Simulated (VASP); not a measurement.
# W (Im-3m) in VASP: a series of runs

W is run at these levels: PBE; tasks: single point.

All numbers are computed with VASP 6.6.1; they aren't measurements. Logs are shortened: lines on timing, memory, paths and dates and some standing lists are left out, and cuts for length are marked.

### Step 1. The cell of the first run

It takes space group Im-3m (No. 229, cubic). The conventional cell has a = 3.085 Å, b = 3.085 Å, c = 3.085 Å, α = 90.00°, β = 90.00°, γ = 90.00°. Within 3.5 Å of W (site symmetry m-3m) lie 14 W at 2.67 to 3.09 Å.

### Step 2. Single point, PBE (14.69 Å³/atom)

INCAR reads:

```
SYSTEM = W
  PREC = Accurate
  ENCUT = 500
  EDIFF = 1E-6
  ISMEAR = 0
  SIGMA = 0.3
  LREAL = .FALSE.
  LASPH = .TRUE.
  NELM = 120
  ALGO = Normal
  ISIF = 2
  LWAVE = .FALSE.
  LCHARG = .FALSE.
  GGA = PE
  NBANDS = 13
  GGA_COMPAT = .FALSE.
```

KPOINTS reads:

```
regular mesh
0
G
  18 18 18
  0 0 0
```

POSCAR reads:

```
W
1.0
   -1.5427126992      1.5427126992      1.5427126992
    1.5427126992     -1.5427126992      1.5427126992
    1.5427126992      1.5427126992     -1.5427126992
W
1
Direct
    0.0000000000      0.0000000000      0.0000000000
```

Potentials or basis: VASP PAW PBE potentials, release 64 (W_sv).

Started as:

```
cat potpaw_PBE.64/W_sv/POTCAR > POTCAR
mpirun -np 1 vasp_std > vasp.out
```

OUTCAR:

```text
SYSTEM = W
   PREC = Accurate
   ENCUT = 500
   EDIFF = 1E-6
   ISMEAR = 0
   LREAL = .FALSE.
   LASPH = .TRUE.
   NELM = 120
   ISIF = 2
   GGA = PE

 ion  position               nearest neighbor table
   1  0.000  0.000  0.000-

  LATTYP: Found a body centered cubic cell.
 ALAT       =     3.0854253984

  Lattice vectors:

 A1 = (  -1.5427126992,   1.5427126992,   1.5427126992)
 A2 = (   1.5427126992,  -1.5427126992,   1.5427126992)
 A3 = (   1.5427126992,   1.5427126992,  -1.5427126992)

Analysis of symmetry for initial positions (statically):
=====================================================================
 Subroutine PRICEL returns:
 Original cell was already a primitive cell.

 Routine SETGRP: Setting up the symmetry group for a
 body centered cubic supercell.

 Subroutine GETGRP returns: Found 48 space group operations
 (whereof 48 operations were pure point group operations)
 out of a pool of 48 trial point group operations.

The static configuration has the point symmetry O_h .

Analysis of symmetry for dynamics (positions and initial velocities):
=====================================================================
 Subroutine PRICEL returns:
 Original cell was already a primitive cell.

 Routine SETGRP: Setting up the symmetry group for a
 body centered cubic supercell.

 Subroutine GETGRP returns: Found 48 space group operations
 (whereof 48 operations were pure point group operations)
 out of a pool of 48 trial point group operations.

The dynamic configuration has the point symmetry O_h .

 Subroutine INISYM returns: Found 48 space group operations
 (whereof 48 operations are pure point group operations),
 and found     1 'primitive' translations

----------------------------------------------------------------------------------------

                                     Primitive cell

  volume of cell :      14.6864

  direct lattice vectors                    reciprocal lattice vectors
    -1.542712699  1.542712699  1.542712699     0.000000000  0.324104417  0.324104417
     1.542712699 -1.542712699  1.542712699     0.324104417  0.000000000  0.324104417
     1.542712699  1.542712699 -1.542712699     0.324104417  0.324104417  0.000000000

  length of vectors
     2.672056776  2.672056776  2.672056776     0.458352862  0.458352862  0.458352862

  position of ions in fractional coordinates (direct lattice)
[... 83 lines left out ...]
   ISIF   =      2    stress and relaxation
   ISYM   =      2    0-nonsym 1-usesym 2-fastsym
   POTIM  = 0.5000    time-step for ionic-motion
   TEBEG  =    0.0;   TEEND  =   0.0 temperature during run
   PSTRESS=    0.0 pullay stress
   NELECT =      14.0000    total number of electrons
   NUPDOWN=      -1.0000    fix difference up-down
   EMIN   =  10.00;   EMAX   =-10.00  energy-range for DOS
   EFERMI =   0.00;   METHOD = LEGACY
   ISMEAR =     0;   SIGMA  =   0.30  broadening in eV -4-tet -1-fermi 0-gaus
   EFERMI_NEDOS =   21; number of points for ismear=-14 and -15
   IALGO  =     38    algorithm
   IMIX   =      4    mixing-type and parameters
     AMIX     =   0.40;   BMIX     =  1.00
     AMIX_MAG =   1.60;   BMIX_MAG =  1.00
  volume/ion in A,a.u.               =      14.69        99.11
  Fermi-wavevector in a.u.,A,eV,Ry     =   1.611186  3.044701 35.319658  2.595922
  Thomas-Fermi vector in A             =   2.706617
   LORBIT       =      0    0 simple, 1 ext, 2 COOP (PROOUT), +10 PAW based schemes
   GGA     = PE    functional components
   LHFCALC =     F    Hartree Fock is set to
   AEXX    =    0.0000 exact exchange contribution
   IVDW    =     0    specifies the selected vdW correction
   LEPSILON=     F    determine dielectric tensor
   LRPA    =     F    only Hartree local field effects (RPA)
 non-spin polarized calculation
 Gauss-broadening in eV      SIGMA  =   0.30
  energy-cutoff  :      500.00
  volume of cell :       14.69
 maximum number of plane-waves:       384
   NGX =  9   NGY =  9   NGZ =  9

 number of electron      13.9999996 magnetization

 Free energy of the ion-electron system (eV)
  ---------------------------------------------------
  ext. energy  EPLUGINS =         0.00000000
  ---------------------------------------------------
  free energy    TOTEN  =       -12.80987781 eV

  energy without entropy =      -12.78656683  energy(sigma->0) =      -12.79822232

 E-fermi :  12.5933     XC(G=0): -14.0787

 val. band max:       12.5787914006   @ k =   0.5000   0.5000   0.2222
 cond. band min:      12.6199034461   @ k =  -0.3889   0.3889   0.2778
 fundamental gap:      0.0411120455
 Fermi energy:        12.5933052183

 k-point     1 :       0.0000    0.0000    0.0000
  band No.  band energies     occupation
      1     -61.5086      2.00000
      2     -24.9393      2.00000
      3     -24.9393      2.00000
      4     -24.9393      2.00000
      5       2.5307      2.00000
      6      11.2171      2.00000
      7      11.2171      2.00000
      8      11.2171      2.00000
      9      15.0268      0.00000
     10      15.0268      0.00000
     11      27.2654      0.00000
     12      27.2654      0.00000
     13      27.2654      0.00000
[... 354 lines left out ...]
  band No.  band energies     occupation
      1     -61.3205      2.00000
      2     -26.4890      2.00000
      3     -25.5160      2.00000
      4     -25.0254      2.00000
      5       6.2868      2.00000
      6       8.8053      2.00000
      7      12.1276      1.97188
      8      14.8213      0.00000
      9      16.3254      0.00000
     10      19.7277      0.00000
     11      24.6004      0.00000
     12      25.6107      0.00000
     13      30.6058      0.00000

 [... further k-points ...]

------------------------ aborting loop because EDIFF is reached ----------------------------------------

  FORCE on cell =-STRESS in cart. coord.  units (eV):
  Direction    XX          YY          ZZ          XY          YZ          ZX
  --------------------------------------------------------------------------------------
  -------------------------------------------------------------------------------------
  Total        3.2781994      3.2781994      3.2781994      0.0000000      0.0000000     -0.0000000
  in kB      357.6274091    357.6274091    357.6274091      0.0000000      0.0000000     -0.0000000
  external PRESSURE =     357.6274091 kB  Pullay stress =       0.0000000 kB

 VOLUME and BASIS-vectors are now :
 -----------------------------------------------------------------------------
  energy-cutoff  :      500.00
  volume of cell :       14.69
      direct lattice vectors                 reciprocal lattice vectors
    -1.542712699  1.542712699  1.542712699     0.000000000  0.324104417  0.324104417
     1.542712699 -1.542712699  1.542712699     0.324104417  0.000000000  0.324104417
     1.542712699  1.542712699 -1.542712699     0.324104417  0.324104417  0.000000000

 POSITION                                       TOTAL-FORCE (eV/Angst)
 -----------------------------------------------------------------------------------
      0.00000      0.00000      0.00000         0.000000      0.000000      0.000000
 -----------------------------------------------------------------------------------
    total drift:                                0.000000     -0.000000      0.000000

  FREE ENERGIE OF THE ION-ELECTRON SYSTEM (eV)
  ---------------------------------------------------
  free  energy   TOTEN  =       -12.8098778060 eV

  energy  without entropy=      -12.7865668294  energy(sigma->0) =      -12.79822232
```

It took 13 s on 1 thread of Intel Xeon 8481C, shared host; peak memory 0.15 GiB.

What came out:

* Free energy: -12.8099 eV
* Pressure: 35.8 GPa
* Band gap on the k mesh: zero (bands 7 and 8 overlap by 7.11 eV)

Caveat: the cell stands under pressure; so wide a smearing shifts energies and pressures; spin-orbit coupling is left out, which moves the levels of the heavy elements.

### Step 3. Single point, PBE (16.62 Å³/atom)

This run uses another cell than the first one, of 16.62 Å³/atom.

INCAR reads:

```
SYSTEM = W
  PREC = Accurate
  ENCUT = 500
  EDIFF = 1E-6
  ISMEAR = 0
  SIGMA = 0.3
  LREAL = .False.
  LASPH = .True.
  NELM = 120
  ALGO = Normal
  ISIF = 2
  LWAVE = .False.
  LCHARG = .False.
  GGA = PE
  NBANDS = 13
  GGA_COMPAT = .False.
```

KPOINTS reads:

```
regular mesh
0
Gamma
  18 18 18
  0 0 0
```

POSCAR reads:

```
W
1.0
   -1.6077443745      1.6077443745      1.6077443745
    1.6077443745     -1.6077443745      1.6077443745
    1.6077443745      1.6077443745     -1.6077443745
W
1
Direct
    0.0000000000      0.0000000000      0.0000000000
```

Potentials or basis: VASP PAW PBE potentials, release 64 (W_sv).

Started as:

```
cat potpaw_PBE.64/W_sv/POTCAR > POTCAR
mpirun -np 1 vasp_std > vasp.out
```

Run time: 18 s. Hardware: 1 thread of Intel Xeon (Emerald Rapids), shared host; peak memory 0.16 GiB.

The run converged. Its results:

```
Free energy            : -12.9513 eV
Pressure               : -8.0 GPa
Band gap on the k mesh : zero (bands 7 and 8 overlap by 5.98 eV)
```

Levels at points of the mesh, in eV from the Fermi level:
```tsv
k point	band 4	band 5	band 6	band 7	band 8	band 9	band 10	band 11
(0.00, 0.00, 0.00)	-37.86	-9.36	-1.14	-1.14	-1.14	2.16	2.16	14.42
(0.50, 0.00, 0.00)	-37.87	-5.96	-3.33	0.54	2.03	2.95	5.75	10.34
(0.50, 0.50, 0.50)	-38.64	-5.45	-5.45	4.84	4.84	4.84	7.89	7.89
```

Caveat: the cell stands under tension; so wide a smearing shifts energies and pressures; spin-orbit coupling is left out, which moves the levels of the heavy elements.

The gap in the log of VASP goes by the Fermi energy; the results here count the filled bands.